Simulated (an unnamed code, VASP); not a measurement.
## Si4O in VASP and in the unnamed code

```
CELL_PARAMETERS angstrom
4.84988 0.00000 0.00000
0.00000 4.84988 0.00000
0.00000 0.00000 3.13806
ATOMIC_POSITIONS crystal
Si 0.68120 0.68459 0.50000
Si 0.31880 0.31541 0.50000
Si 0.31541 0.68120 0.50000
Si 0.68459 0.31880 0.50000
O 0.50000 0.50000 0.00000
```

Alike in both runs: task relaxation of cell and atoms; functional PBE; k mesh 4 × 4 × 6; occupations gaussian, width 0.1 eV; no spin polarisation.

```csv
,VASP,unnamed code
version,VASP 6.6.1,unnamed code
potentials or method,"VASP PAW PBE potentials, release 64 (Si, O_h)","scalar-relativistic, plane waves, PAW"
plane-wave cutoff (eV),1340,420
valence electrons in the cell,22,22
```

|  | VASP | unnamed code | unnamed code less VASP |
| --- | --- | --- | --- |
| gap on the k mesh at the Fermi level, each at its own relaxed structure (eV) | none | none | - |
| relaxed volume (Å³/atom) | 14.55 | 13.57 | -0.983 |
| relaxed length of the cell vector where the two differ most in proportion (Å) | 2.661 | 2.577 | -0.0845 |

A gap of «none» marks a metal or a gap that the smearing closes. One of these differences is far larger than is usual between the two programs; its cause wasn't traced.

Run times:

|  | VASP | unnamed code |
| --- | --- | --- |
| wall time | not given | 86 s |
| run on | 1 core | 1 thread |
| processor | Intel Xeon Platinum 8259CL (Skylake/Cascade Lake) | Intel Xeon at 2.5 GHz (Skylake/Cascade Lake) |
| launch command | `mpirun -np 1 vasp_std > vasp.out` | `dft run input.yaml --threads 1 --pin off --max-ram 2560MiB --backend cpu --events-out ev --progress --plain --runs-dir out` |

Each time is that of a single run on a shared host, so it is rough. The unnamed code's time covers its whole relaxation, of 17 steps. The unnamed code was a development build. These times show the scale of the cost.
